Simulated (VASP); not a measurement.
# AlIn2As3 (I-4m2) in VASP: relaxation of cell and atoms with PBE

Aim: the relaxation of cell and atoms of AlIn2As3 with PBE.

All numbers are computed with VASP 6.6.1; they aren't measurements. Logs are shortened: lines on timing, memory, paths and dates and some standing lists are left out, and cuts for length are marked.

## Step 1: The cell of the first run

Symmetry: I-4m2, No. 119, tetragonal system. Conventional cell: a = 4.272 Å, b = 4.272 Å, c = 18.019 Å, α = 90.00°, β = 90.00°, γ = 90.00°. Al (site symmetry -4m2) has 4 As at 2.52 Å within 3.3 Å. In (site symmetry 2mm) has 4 As at 2.66 to 2.67 Å within 3.5 Å. As (site symmetry 2mm) has 2 Al at 2.52 Å and 2 In at 2.67 Å within 3.3 Å. As (site symmetry -4m2) has 4 In at 2.66 Å within 3.5 Å.

## Step 2: Relaxation of cell and atoms, PBE

Input file INCAR:

```
PREC = Accurate ; ENCUT = 500
EDIFF = 1E-7 ; ISMEAR = 0
SIGMA = 0.01 ; LREAL = False
LASPH = True ; NELM = 120
ALGO = Normal ; ISIF = 3
LWAVE = False ; LCHARG = False
GGA = PE ; IBRION = 2
NSW = 100 ; EDIFFG = -0.01
GGA_COMPAT = False ; NELMIN = 4
KPAR = 4
```

Input file KPOINTS:

```
Automatic mesh
0
Gamma
  12 12 12
```

Input file POSCAR:

```
AlIn2As3
1.0
   -2.1360521731      2.1360521731      9.0096185435
    2.1360521731     -2.1360521731      9.0096185435
    2.1360521731      2.1360521731     -9.0096185435
Al In As
1 2 3
Direct
    0.0000000000      0.0000000000      0.0000000000
    0.6623826684      0.6623826684      0.0000000000
    0.3376173316      0.3376173316      0.0000000000
    0.4262246306      0.9262246306      0.5000000000
    0.0737753694      0.5737753694      0.5000000000
    0.7500000000      0.2500000000      0.5000000000
```

Potentials or basis: VASP PAW PBE potentials, release 64 (Al, In_d, As).

On the command line:

```sh
$ cat potpaw_PBE.64/Al/POTCAR potpaw_PBE.64/In_d/POTCAR potpaw_PBE.64/As/POTCAR > POTCAR
$ mpirun -np 4 vasp_std > vasp.out
```

OUTCAR:

```text
PREC = Accurate
   ENCUT = 500
   EDIFF = 1E-7
   ISMEAR = 0
   LREAL = False
   LASPH = True
   NELM = 120
   ISIF = 3
   GGA = PE
   IBRION = 2
   NSW = 100
   EDIFFG = -0.01
   NELMIN = 4

 ion  position               nearest neighbor table
   1  0.000  0.000  0.000-   5 2.52   4 2.52   5 2.52   4 2.52
   2  0.662  0.662  0.000-   6 2.66   6 2.66   5 2.67   5 2.67
   3  0.338  0.338  0.000-   6 2.66   6 2.66   4 2.67   4 2.67
   4  0.426  0.926  0.500-   1 2.52   1 2.52   3 2.67   3 2.67
   5  0.074  0.574  0.500-   1 2.52   1 2.52   2 2.67   2 2.67
   6  0.750  0.250  0.500-   3 2.66   2 2.66   3 2.66   2 2.66

  LATTYP: Found a body centered tetragonal cell.
 ALAT       =     4.2721043462
 C/A-ratio  =     4.2178831851

  Lattice vectors:

 A1 = (  -2.1360521731,   2.1360521731,   9.0096185435)
 A2 = (   2.1360521731,  -2.1360521731,   9.0096185435)
 A3 = (   2.1360521731,   2.1360521731,  -9.0096185435)

Analysis of symmetry for initial positions (statically):
=====================================================================
 Subroutine PRICEL returns:
 Original cell was already a primitive cell.

 Routine SETGRP: Setting up the symmetry group for a
 body centered tetragonal supercell.

 Subroutine GETGRP returns: Found  8 space group operations
 (whereof  8 operations were pure point group operations)
 out of a pool of 16 trial point group operations.

The static configuration has the point symmetry D_2d.

Analysis of symmetry for dynamics (positions and initial velocities):
=====================================================================
 Subroutine PRICEL returns:
 Original cell was already a primitive cell.

 Routine SETGRP: Setting up the symmetry group for a
 body centered tetragonal supercell.

 Subroutine GETGRP returns: Found  8 space group operations
 (whereof  8 operations were pure point group operations)
 out of a pool of 16 trial point group operations.

The dynamic configuration has the point symmetry D_2d.

 Subroutine INISYM returns: Found  8 space group operations
 (whereof  8 operations are pure point group operations),
 and found     1 'primitive' translations

----------------------------------------------------------------------------------------

                                     Primitive cell

  volume of cell :     164.4334

  direct lattice vectors                    reciprocal lattice vectors
    -2.136052173  2.136052173  9.009618544     0.000000000  0.234076680  0.055496245
     2.136052173 -2.136052173  9.009618544     0.234076680  0.000000000  0.055496245
     2.136052173  2.136052173 -9.009618544     0.234076680  0.234076680  0.000000000

  length of vectors
     9.502560922  9.502560922  9.502560922     0.240565428  0.240565428  0.331034415

  position of ions in fractional coordinates (direct lattice)
     0.000000000  0.000000000  0.000000000
     0.662382668  0.662382668  0.000000000
     0.337617332  0.337617332  0.000000000
     0.426224631  0.926224631  0.500000000
     0.073775369  0.573775369  0.500000000
     0.750000000  0.250000000  0.500000000

  ion indices of the primitive-cell ions
   primitive index   ion index
                 1           1
                 2           2
                 3           3
                 4           4
                 5           5
                 6           6

----------------------------------------------------------------------------------------

 KPOINTS: Automatic mesh

Automatic generation of k-mesh.
 Grid dimensions read from file:
 generate k-points for:   12   12   12

 Generating k-lattice:

  Cartesian coordinates                     Fractional coordinates (reciprocal lattice)
     0.000000000  0.019506390  0.004624687     0.083333333  0.000000000  0.000000000
     0.019506390  0.000000000  0.004624687     0.000000000  0.083333333  0.000000000
     0.019506390  0.019506390  0.000000000     0.000000000  0.000000000  0.083333333

  Length of vectors
     0.020047119  0.020047119  0.027586201

  Shift w.r.t. Gamma in fractional coordinates (k-lattice)
     0.000000000  0.000000000  0.000000000

 Subroutine IBZKPT returns following result:
 ===========================================

 Found    163 irreducible k-points:

 Following reciprocal coordinates:
            Coordinates               Weight
  0.000000  0.000000  0.000000      1.000000
  0.083333  0.000000 -0.000000      8.000000
  0.166667 -0.000000  0.000000      8.000000
  0.250000 -0.000000  0.000000      8.000000
  0.333333  0.000000 -0.000000      8.000000
  0.416667  0.000000 -0.000000      8.000000
[... 16 lines left out ...]
  0.500000  0.166667  0.000000     16.000000
 -0.416667  0.166667 -0.000000     16.000000
 [... further k-points ...]
   k-points           NKPTS =    163   k-points in BZ     NKDIM =    163   number of bands    NBANDS=     26
   number of dos      NEDOS =    301   number of ions     NIONS =      6
   total plane-waves  NPLWV = 343000
   dimension x,y,z NGX =    70 NGY =   70 NGZ =   70
   dimension x,y,z NGXF=   140 NGYF=  140 NGZF=  140
   ions per type =               1   2   3
   NGX,Y,Z   is equivalent  to a cutoff of  12.25, 12.25, 12.25 a.u.
   NGXF,Y,Z  is equivalent  to a cutoff of  24.49, 24.49, 24.49 a.u.
 SYSTEM =  unknown system
   PREC   = accura    normal or accurate (medium, high low for compatibility)
   ISTART =      0    job   : 0-new  1-cont  2-samecut
   ICHARG =      2    charge: 1-file 2-atom 10-const
   ISPIN  =      1    spin polarized calculation?
   LNONCOLLINEAR =      F non collinear calculations
   LSORBIT =      F    spin-orbit coupling
   LASPH  =      T    aspherical Exc in radial PAW
   ENCUT  =  500.0 eV  36.75 Ry    6.06 a.u.  17.33 17.33 17.33*2*pi/ulx,y,z
   NELM   =    120;   NELMIN=  4; NELMDL= -5     # of ELM steps
   EDIFF  = 0.1E-06   stopping-criterion for ELM
   LREAL  =      F    real-space projection
   EDIFFG = -.1E-01   stopping-criterion for IOM
   NSW    =    100    number of steps for IOM
   IBRION =      2    ionic relax: 0-MD 1-quasi-New 2-CG
   NFREE  =      1    steps in history (QN), initial steepest desc. (CG)
   ISIF   =      3    stress and relaxation
   ISYM   =      2    0-nonsym 1-usesym 2-fastsym
   POTIM  = 0.5000    time-step for ionic-motion
   TEBEG  =    0.0;   TEEND  =   0.0 temperature during run
   PSTRESS=    0.0 pullay stress
   NELECT =      44.0000    total number of electrons
   NUPDOWN=      -1.0000    fix difference up-down
   EMIN   =  10.00;   EMAX   =-10.00  energy-range for DOS
   EFERMI =   0.00;   METHOD = LEGACY
   ISMEAR =     0;   SIGMA  =   0.01  broadening in eV -4-tet -1-fermi 0-gaus
   EFERMI_NEDOS =   21; number of points for ismear=-14 and -15
   IALGO  =     38    algorithm
   IMIX   =      4    mixing-type and parameters
     AMIX     =   0.40;   BMIX     =  1.00
     AMIX_MAG =   1.60;   BMIX_MAG =  1.00
  volume/ion in A,a.u.               =      27.41       184.94
  Fermi-wavevector in a.u.,A,eV,Ry     =   1.054943  1.993553 15.141990  1.112905
  Thomas-Fermi vector in A             =   2.190122
   LORBIT       =      0    0 simple, 1 ext, 2 COOP (PROOUT), +10 PAW based schemes
   GGA     = PE    functional components
   LHFCALC =     F    Hartree Fock is set to
   AEXX    =    0.0000 exact exchange contribution
   IVDW    =     0    specifies the selected vdW correction
   LEPSILON=     F    determine dielectric tensor
   LRPA    =     F    only Hartree local field effects (RPA)
 conjugate gradient relaxation of ions
 non-spin polarized calculation
 Gauss-broadening in eV      SIGMA  =   0.01
  energy-cutoff  :      500.00
  volume of cell :      164.43
 maximum number of plane-waves:      4193
 NGX is ok and might be reduce to    70

--------------------------------------- Ionic step        1  -------------------------------------------

 number of electron      44.0000009 magnetization

 Free energy of the ion-electron system (eV)
  ---------------------------------------------------
  ext. energy  EPLUGINS =         0.00000000
  ---------------------------------------------------
  free energy    TOTEN  =       -24.73437022 eV

  energy without entropy =      -24.73437022  energy(sigma->0) =      -24.73437022

------------------------ aborting loop because EDIFF is reached ----------------------------------------

  FORCE on cell =-STRESS in cart. coord.  units (eV):
  Direction    XX          YY          ZZ          XY          YZ          ZX
  --------------------------------------------------------------------------------------
  -------------------------------------------------------------------------------------
  Total       -0.1315627     -0.1315627      0.2181843      0.0000000      0.0000000      0.0000000
  in kB       -1.2818976     -1.2818976      2.1259056      0.0000000      0.0000000      0.0000000
  external PRESSURE =      -0.1459632 kB  Pullay stress =       0.0000000 kB
[... 185 lines left out ...]
  energy  without entropy=      -24.7355507508  energy(sigma->0) =      -24.73555075

--------------------------------------- Ionic step        6  -------------------------------------------

 number of electron      44.0000008 magnetization

 Free energy of the ion-electron system (eV)
  ---------------------------------------------------
  ext. energy  EPLUGINS =         0.00000000
  ---------------------------------------------------
  free energy    TOTEN  =       -24.73556448 eV

  energy without entropy =      -24.73556448  energy(sigma->0) =      -24.73556448

 E-fermi :   3.9452     XC(G=0):  -8.8648

 val. band max:        3.8804983045   @ k =   0.0000   0.0000   0.0000
 cond. band min:       3.9829230369   @ k =   0.0000   0.0000   0.0000
 fundamental gap:      0.1024247324
 Fermi energy:         3.9452308479

 k-point     1 :       0.0000    0.0000    0.0000
  band No.  band energies     occupation
      1     -10.4629      2.00000
      2     -10.3892      2.00000
      3     -10.3198      2.00000
      4     -10.3198      2.00000
      5     -10.2865      2.00000
      6     -10.2865      2.00000
[... 685 lines left out ...]
     25       6.8479      0.00000
     26       7.3654      0.00000

 [... further k-points ...]

------------------------ aborting loop because EDIFF is reached ----------------------------------------

  FORCE on cell =-STRESS in cart. coord.  units (eV):
  Direction    XX          YY          ZZ          XY          YZ          ZX
  --------------------------------------------------------------------------------------
  -------------------------------------------------------------------------------------
  Total        0.0070685      0.0070685     -0.0020839      0.0000000      0.0000000     -0.0000000
  in kB        0.0688839      0.0688839     -0.0203077      0.0000000      0.0000000     -0.0000000
  external PRESSURE =       0.0391534 kB  Pullay stress =       0.0000000 kB
[... 21 lines left out ...]
  FREE ENERGIE OF THE ION-ELECTRON SYSTEM (eV)
  ---------------------------------------------------
  free  energy   TOTEN  =       -24.7355644803 eV

  energy  without entropy=      -24.7355644803  energy(sigma->0) =      -24.73556448

 reached required accuracy - stopping structural energy minimisation
```

It took 36 min on 4 MPI ranks of Intel Xeon 6975P-C (Granite Rapids), shared host; peak memory 1.2 GiB.

Results:

- Free energy: -24.7356 eV
- Relaxed volume: 27.40 Å³/atom
- Relaxed cell: a = 9.552 Å, b = 9.552 Å, c = 9.552 Å, α = 154.24°, β = 154.24°, γ = 36.75°
- Space group after relaxing (to 0.1 Å): I-4m2 (No. 119)
- Energy gained by relaxing: 0.2 meV/atom
- Ionic steps: 6
- Pressure after relaxing: 0.0 GPa
- Largest force after relaxing: 0.004 eV/Å
- Band gap on the k mesh: 0.10 eV

Forces in eV/Å, atoms in the order of the input:
```
Al   0.000  0.000  0.000
In   0.000  0.000  0.002
In   0.000  0.000 -0.002
As   0.000  0.000 -0.004
As   0.000  0.000  0.004
As   0.000  0.000  0.000
```

The path:
| step | energy change (eV) | largest force (eV/Å) | pressure (GPa) | volume (Å³) |
| --- | --- | --- | --- | --- |
| 1 | 0.0000 | 0.0263 | -0.01 | 164.43 |
| 2 | -0.0006 | 0.0167 | 0.01 | 164.37 |
| 3 | -0.0011 | 0.0214 | 0.06 | 164.24 |
| 4 | -0.0012 | 0.0059 | -0.05 | 164.56 |
| 5 | -0.0012 | 0.0118 | -0.01 | 164.44 |
| 6 | -0.0012 | 0.0040 | 0.00 | 164.41 |

Final structure:
```
Al In As
1.0
    -2.12931    2.12931    9.06525
     2.12931   -2.12931    9.06525
     2.12931    2.12931   -9.06525
Al In As
1 2 3
Direct
  0.00000 0.00000 0.00000
  0.66246 0.66246 0.00000
  0.33754 0.33754 0.00000
  0.42600 0.92600 0.50000
  0.07400 0.57400 0.50000
  0.75000 0.25000 0.50000
```

Levels at points of the mesh, in eV from the valence-band top:
```csv
k point,band 19,band 20,band 21,band 22,band 23,band 24,band 25,band 26
"(0.00, 0.00, 0.00)",-1.54,-0.21,0.00,0.00,0.10,1.77,1.98,2.47
"(0.50, 0.00, 0.00)",-1.46,-0.93,-0.77,-0.67,1.08,2.23,2.50,4.22
"(0.50, 0.50, 0.00)",-2.59,-2.56,-2.15,-2.13,1.55,1.93,3.03,3.13
"(0.50, 0.50, 0.50)",-0.91,-0.91,-0.60,-0.60,1.39,1.98,2.44,2.51
```

Caveat: semilocal functionals underestimate gaps, and a narrow one can read as zero; spin-orbit coupling is left out, which moves the levels of the heavy elements.
